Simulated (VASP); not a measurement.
Set up this calculation in VASP 6.6.1, as the native input.

```
Task                   : single point
Functional             : PBE
Potentials or basis    : VASP PAW PBE potentials, release 64 (Te, As)
Cutoff                 : 500 eV
k mesh                 : 5 × 5 × 1
Occupations            : gaussian, width 0.2 eV
Spin                   : no spin polarisation
Dipole correction      : no
Further INCAR settings : ALGO = Normal; EDIFF = 1e-06; NBANDS = 26
```

The structure of Te2As lies in POSCAR:

```
Te2As
1.0
    3.7062715806      0.0000000000      0.0000000000
   -1.8531357903      3.2097253421      0.0000000000
    0.0000000000      0.0000000000     26.6788083720
Te As
4 2
Direct
    0.3333333333      0.6666666667      0.2854268800
    0.6666666667      0.3333333333      0.5674606454
    0.3333333333      0.6666666667      0.4325393546
    0.6666666667      0.3333333333      0.7145731200
    0.3333333333      0.6666666667      0.6409827546
    0.6666666667      0.3333333333      0.3590172454
```

The cell was generated, and may not be a known phase.

These files were run (other wordings do the same):

INCAR

```
SYSTEM = Te2As
PREC     = Accurate       ! precision mode
ENCUT    = 500            ! plane-wave cutoff, eV
EDIFF    = 1E-6           ! SCF threshold, eV
ISMEAR   = 0              ! smearing method
SIGMA    = 0.2            ! smearing width, eV
LREAL    = .False.        ! projectors in reciprocal space
LASPH    = .True.         ! aspherical terms in the spheres
NELM     = 120            ! most SCF steps
ALGO     = Normal         ! electronic algorithm
ISIF     = 2              ! what is computed and relaxed
LWAVE    = .False.        ! write WAVECAR
LCHARG   = .False.        ! write CHGCAR
GGA      = PE             ! functional
NBANDS   = 26             ! bands
GGA_COMPAT= .False.
```

KPOINTS

```
Automatic mesh
0
Gamma
  5 5 1
  0 0 0
```

Potentials or basis: VASP PAW PBE potentials, release 64 (Te, As).

Launch:

```sh
$ cat potpaw_PBE.64/Te/POTCAR potpaw_PBE.64/As/POTCAR > POTCAR
$ mpirun -np 1 vasp_std > vasp.out
```

Results of the run:

```
Largest force          : 0.018 eV/Å
Band gap on the k mesh : zero (bands 17 and 18 overlap by 1.72 eV)
```

Caveat: the k points lie up to 0.39 Å⁻¹ apart, too coarse for converged energies and pressures of a metal; there is no dipole correction, which matters where the two faces differ; spin-orbit coupling is left out, which moves the levels of the heavy elements.

Run time: 91 s on 1 thread of Intel(R) Xeon(R) Processor (Emerald Rapids), on a shared host, peak memory 0.38 GiB.
